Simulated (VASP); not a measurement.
# Ho2O (P4_2/nmc) in VASP: relaxation of shape and atoms at fixed volume with PBE

Aim: the relaxation of shape and atoms at fixed volume of Ho2O with PBE.

Program: VASP 6.6.1. These are calculated values, not measurements. Logs are shortened: lines on timing, memory, paths and dates and some standing lists are left out, and cuts for length are marked.

### 1 The cell of the first run

Symmetry: P4_2/nmc, No. 137, tetragonal system. Conventional cell: a = 3.547 Å, b = 3.547 Å, c = 10.053 Å, α = 90.00°, β = 90.00°, γ = 90.00°. Within 2.8 Å of Ho (site symmetry 2mm) lie 2 O at 2.14 Å. O (site symmetry -4m2) has 4 Ho at 2.14 Å within 2.8 Å.

### 2 Relaxation of shape and atoms at fixed volume, PBE (21.08 Å³/atom)

File INCAR:

```
PREC = Accurate ; ENCUT = 600
EDIFF = 1E-7 ; ISMEAR = 0
SIGMA = 0.1 ; LREAL = F
LASPH = T ; NELM = 200
ALGO = Normal ; ISIF = 4
LWAVE = F ; LCHARG = F
GGA = PE ; IBRION = 2
NSW = 50 ; EDIFFG = -0.01
GGA_COMPAT = F ; NELMIN = 4
LMAXMIX = 6
```

File KPOINTS:

```
regular mesh
0
Gamma
  8 8 4
```

File POSCAR:

```
Ho2O
1.0
    3.5473662731      0.0000000000      0.0000000000
    0.0000000000      3.5473662731      0.0000000000
    0.0000000000      0.0000000000     10.0531272401
Ho O
4 2
Direct
    0.5000000000      0.0000000000      0.1192878301
    0.5000000000      0.0000000000      0.6192878301
    0.0000000000      0.5000000000      0.3807121699
    0.0000000000      0.5000000000      0.8807121699
    0.0000000000      0.0000000000      0.5000000000
    0.5000000000      0.5000000000      0.0000000000
```

Potentials or basis: VASP PAW PBE potentials, release 64 (Ho_3, O), 4f in core.

Launch:

```
> cat potpaw_PBE.64/Ho_3/POTCAR potpaw_PBE.64/O/POTCAR > POTCAR
> mpirun -np 1 vasp_std > vasp.out
```

OUTCAR:

```text
PREC = Accurate
   ENCUT = 600
   EDIFF = 1E-7
   ISMEAR = 0
   LREAL = F
   LASPH = T
   NELM = 200
   ISIF = 4
   GGA = PE
   IBRION = 2
   NSW = 50
   EDIFFG = -0.01
   NELMIN = 4

 ion  position               nearest neighbor table
   1  0.500  0.000  0.119-   6 2.14   6 2.14   4 3.47   4 3.47   4 3.47   4 3.47   3 3.63   3 3.63
                             3 3.63   3 3.63
   2  0.500  0.000  0.619-   5 2.14   5 2.14   3 3.47   3 3.47   3 3.47   3 3.47   4 3.63   4 3.63
                             4 3.63   4 3.63
   3  0.000  0.500  0.381-   5 2.14   5 2.14   2 3.47   2 3.47   2 3.47   2 3.47   1 3.63   1 3.63
                             1 3.63   1 3.63
   4  0.000  0.500  0.881-   6 2.14   6 2.14   1 3.47   1 3.47   1 3.47   1 3.47   2 3.63   2 3.63
                             2 3.63   2 3.63
   5  0.000  0.000  0.500-   2 2.14   3 2.14   3 2.14   2 2.14
   6  0.500  0.500  0.000-   1 2.14   4 2.14   1 2.14   4 2.14

  LATTYP: Found a simple tetragonal cell.
 ALAT       =     3.5473662731
 C/A-ratio  =     2.8339693356

  Lattice vectors:

 A1 = (   3.5473662731,   0.0000000000,   0.0000000000)
 A2 = (   0.0000000000,   3.5473662731,   0.0000000000)
 A3 = (   0.0000000000,   0.0000000000,  10.0531272401)

Analysis of symmetry for initial positions (statically):
=====================================================================
 Subroutine PRICEL returns:
 Original cell was already a primitive cell.

 Routine SETGRP: Setting up the symmetry group for a
 simple tetragonal supercell.

 Subroutine GETGRP returns: Found 16 space group operations
 (whereof  8 operations were pure point group operations)
 out of a pool of 16 trial point group operations.

The static configuration has the point symmetry D_2d.
 The point group associated with its full space group is D_4h.

Analysis of symmetry for dynamics (positions and initial velocities):
=====================================================================
 Subroutine PRICEL returns:
 Original cell was already a primitive cell.

 Routine SETGRP: Setting up the symmetry group for a
 simple tetragonal supercell.

 Subroutine GETGRP returns: Found 16 space group operations
 (whereof  8 operations were pure point group operations)
 out of a pool of 16 trial point group operations.

The dynamic configuration has the point symmetry D_2d.
 The point group associated with its full space group is D_4h.

 Subroutine INISYM returns: Found 16 space group operations
 (whereof  8 operations are pure point group operations),
 and found     1 'primitive' translations

----------------------------------------------------------------------------------------

                                     Primitive cell

  volume of cell :     126.5066

  direct lattice vectors                    reciprocal lattice vectors
     3.547366273  0.000000000  0.000000000     0.281899280  0.000000000  0.000000000
     0.000000000  3.547366273  0.000000000     0.000000000  0.281899280  0.000000000
     0.000000000  0.000000000 10.053127240     0.000000000  0.000000000  0.099471535

  length of vectors
     3.547366273  3.547366273 10.053127240     0.281899280  0.281899280  0.099471535

  position of ions in fractional coordinates (direct lattice)
     0.500000000  0.000000000  0.119287830
     0.500000000  0.000000000  0.619287830
     0.000000000  0.500000000  0.380712170
     0.000000000  0.500000000  0.880712170
     0.000000000  0.000000000  0.500000000
     0.500000000  0.500000000  0.000000000

  ion indices of the primitive-cell ions
   primitive index   ion index
                 1           1
                 2           2
                 3           3
                 4           4
                 5           5
                 6           6

----------------------------------------------------------------------------------------

 KPOINTS: regular mesh

Automatic generation of k-mesh.
 Grid dimensions read from file:
 generate k-points for:    8    8    4

 Generating k-lattice:

  Cartesian coordinates                     Fractional coordinates (reciprocal lattice)
     0.035237410  0.000000000  0.000000000     0.125000000  0.000000000  0.000000000
     0.000000000  0.035237410  0.000000000     0.000000000  0.125000000  0.000000000
     0.000000000  0.000000000  0.024867884     0.000000000  0.000000000  0.250000000

  Length of vectors
     0.035237410  0.035237410  0.024867884

  Shift w.r.t. Gamma in fractional coordinates (k-lattice)
     0.000000000  0.000000000  0.000000000

 Subroutine IBZKPT returns following result:
 ===========================================

 Found     45 irreducible k-points:

 Following reciprocal coordinates:
            Coordinates               Weight
  0.000000  0.000000  0.000000      1.000000
  0.125000  0.000000  0.000000      4.000000
  0.250000  0.000000  0.000000      4.000000
  0.375000  0.000000  0.000000      4.000000
  0.500000  0.000000  0.000000      2.000000
  0.125000  0.125000  0.000000      4.000000
[... 16 lines left out ...]
  0.375000  0.125000  0.250000     16.000000
  0.500000  0.125000  0.250000      8.000000
 [... further k-points ...]
   k-points           NKPTS =     45   k-points in BZ     NKDIM =     45   number of bands    NBANDS=     28
   number of dos      NEDOS =    301   number of ions     NIONS =      6
   total plane-waves  NPLWV =  62720
   dimension x,y,z NGX =    28 NGY =   28 NGZ =   80
   dimension x,y,z NGXF=    56 NGYF=   56 NGZF=  160
   ions per type =               4   2
   NGX,Y,Z   is equivalent  to a cutoff of  13.12, 13.12, 13.23 a.u.
   NGXF,Y,Z  is equivalent  to a cutoff of  26.24, 26.24, 26.46 a.u.
 SYSTEM =  unknown system
   PREC   = accura    normal or accurate (medium, high low for compatibility)
   ISTART =      0    job   : 0-new  1-cont  2-samecut
   ICHARG =      2    charge: 1-file 2-atom 10-const
   ISPIN  =      1    spin polarized calculation?
   LNONCOLLINEAR =      F non collinear calculations
   LSORBIT =      F    spin-orbit coupling
   LASPH  =      T    aspherical Exc in radial PAW
   ENCUT  =  600.0 eV  44.10 Ry    6.64 a.u.   7.08  7.08 20.08*2*pi/ulx,y,z
   NELM   =    200;   NELMIN=  4; NELMDL= -5     # of ELM steps
   EDIFF  = 0.1E-06   stopping-criterion for ELM
   LREAL  =      F    real-space projection
   EDIFFG = -.1E-01   stopping-criterion for IOM
   NSW    =     50    number of steps for IOM
   IBRION =      2    ionic relax: 0-MD 1-quasi-New 2-CG
   NFREE  =      1    steps in history (QN), initial steepest desc. (CG)
   ISIF   =      4    stress and relaxation
   ISYM   =      2    0-nonsym 1-usesym 2-fastsym
   POTIM  = 0.5000    time-step for ionic-motion
   TEBEG  =    0.0;   TEEND  =   0.0 temperature during run
   PSTRESS=    0.0 pullay stress
   NELECT =      48.0000    total number of electrons
   NUPDOWN=      -1.0000    fix difference up-down
   EMIN   =  10.00;   EMAX   =-10.00  energy-range for DOS
   EFERMI =   0.00;   METHOD = LEGACY
   ISMEAR =     0;   SIGMA  =   0.10  broadening in eV -4-tet -1-fermi 0-gaus
   EFERMI_NEDOS =   21; number of points for ismear=-14 and -15
   IALGO  =     38    algorithm
   IMIX   =      4    mixing-type and parameters
     AMIX     =   0.40;   BMIX     =  1.00
     AMIX_MAG =   1.60;   BMIX_MAG =  1.00
  volume/ion in A,a.u.               =      21.08       142.28
  Fermi-wavevector in a.u.,A,eV,Ry     =   1.185180  2.239665 19.111432  1.404651
  Thomas-Fermi vector in A             =   2.321379
   LORBIT       =      0    0 simple, 1 ext, 2 COOP (PROOUT), +10 PAW based schemes
   GGA     = PE    functional components
   LHFCALC =     F    Hartree Fock is set to
   AEXX    =    0.0000 exact exchange contribution
   IVDW    =     0    specifies the selected vdW correction
   LEPSILON=     F    determine dielectric tensor
   LRPA    =     F    only Hartree local field effects (RPA)
 conjugate gradient relaxation of ions
 non-spin polarized calculation
 Gauss-broadening in eV      SIGMA  =   0.10
  energy-cutoff  :      600.00
  volume of cell :      126.51
 maximum number of plane-waves:      4258
   NGX = 15   NGY = 15   NGZ = 41

--------------------------------------- Ionic step        1  -------------------------------------------

 number of electron      48.0000005 magnetization

 Free energy of the ion-electron system (eV)
  ---------------------------------------------------
  ext. energy  EPLUGINS =         0.00000000
  ---------------------------------------------------
  free energy    TOTEN  =       -38.92894664 eV

  energy without entropy =      -38.91496086  energy(sigma->0) =      -38.92195375

------------------------ aborting loop because EDIFF is reached ----------------------------------------

  FORCE on cell =-STRESS in cart. coord.  units (eV):
  Direction    XX          YY          ZZ          XY          YZ          ZX
  --------------------------------------------------------------------------------------
  -------------------------------------------------------------------------------------
  Total        9.2858412      9.2858412      9.1370653      0.0000000      0.0000000      0.0000000
  in kB      117.6030516    117.6030516    115.7188383      0.0000000      0.0000000      0.0000000
  external PRESSURE =     116.9749805 kB  Pullay stress =       0.0000000 kB
[... 185 lines left out ...]
  energy  without entropy=      -38.9383157814  energy(sigma->0) =      -38.94512178

--------------------------------------- Ionic step        6  -------------------------------------------

 number of electron      48.0000013 magnetization

 Free energy of the ion-electron system (eV)
  ---------------------------------------------------
  ext. energy  EPLUGINS =         0.00000000
  ---------------------------------------------------
  free energy    TOTEN  =       -38.95238643 eV

  energy without entropy =      -38.93949155  energy(sigma->0) =      -38.94593899

 E-fermi :   3.9541     XC(G=0): -10.3304

 val. band max:        3.9485373231   @ k =   0.5000   0.5000   0.5000
 cond. band min:       3.9660860293   @ k =   0.5000   0.5000   0.2500
 fundamental gap:      0.0175487061
 Fermi energy:         3.9541329953

 k-point     1 :       0.0000    0.0000    0.0000
  band No.  band energies     occupation
      1     -20.8354      2.00000
      2     -20.6545      2.00000
      3     -19.9944      2.00000
      4     -19.9944      2.00000
      5     -19.9655      2.00000
      6     -19.9092      2.00000
[... 733 lines left out ...]
     27       5.5424      0.00000
     28       5.5424      0.00000

 [... further k-points ...]

------------------------ aborting loop because EDIFF is reached ----------------------------------------

  FORCE on cell =-STRESS in cart. coord.  units (eV):
  Direction    XX          YY          ZZ          XY          YZ          ZX
  --------------------------------------------------------------------------------------
  -------------------------------------------------------------------------------------
  Total        8.3551066      8.3551066      8.3004693      0.0000000      0.0000000      0.0000000
  in kB      105.8155112    105.8155112    105.1235423      0.0000000      0.0000000      0.0000000
  external PRESSURE =     105.5848549 kB  Pullay stress =       0.0000000 kB
[... 21 lines left out ...]
  FREE ENERGIE OF THE ION-ELECTRON SYSTEM (eV)
  ---------------------------------------------------
  free  energy   TOTEN  =       -38.9523864291 eV

  energy  without entropy=      -38.9394915497  energy(sigma->0) =      -38.94593899

 reached required accuracy - stopping structural energy minimisation
```

It took 5.7 min on 1 thread of Intel Xeon 6975P-C (Granite Rapids), shared host; peak memory 0.34 GiB.

What came out:

```
Free energy               : -38.9524 eV
Energy gained by relaxing : 3.9 meV/atom
Ionic steps               : 6
Pressure after relaxing   : 10.6 GPa
Band gap on the k mesh    : zero (filled and empty bands touch)
```

Forces in eV/Å, atoms in the order of the input:
```
Ho   0.000  0.000 -0.002
Ho   0.000  0.000 -0.002
Ho   0.000  0.000  0.002
Ho   0.000  0.000  0.002
O    0.000  0.000  0.000
O    0.000  0.000  0.000
```

Step by step:
```csv
step,energy change (eV),largest force (eV/Å),pressure (GPa),volume (Å³)
1,0.0000,0.4245,11.70,126.51
2,-0.0205,0.0791,10.88,126.51
3,-0.0212,0.0033,10.74,126.51
4,-0.0221,0.0026,10.67,126.51
5,-0.0230,0.0010,10.65,126.51
6,-0.0234,0.0024,10.56,126.51
```

Final structure:
```yaml
crystal:
  lattice:
    - [3.52739, 0.00000, 0.00000]
    - [0.00000, 3.52739, 0.00000]
    - [0.00000, 0.00000, 10.16733]
  atoms:
    - { symbol: Ho, position: [0.50000, 0.00000, 0.12220] }
    - { symbol: Ho, position: [0.50000, 0.00000, 0.62220] }
    - { symbol: Ho, position: [0.00000, 0.50000, 0.37780] }
    - { symbol: Ho, position: [0.00000, 0.50000, 0.87780] }
    - { symbol: O, position: [0.00000, 0.00000, 0.50000] }
    - { symbol: O, position: [0.50000, 0.50000, 0.00000] }
```

Caveat: spin-orbit coupling is left out, which moves the levels of the heavy elements; the 4f electrons are frozen in the core, so they carry no moment and show no levels; the run has no spin polarisation.
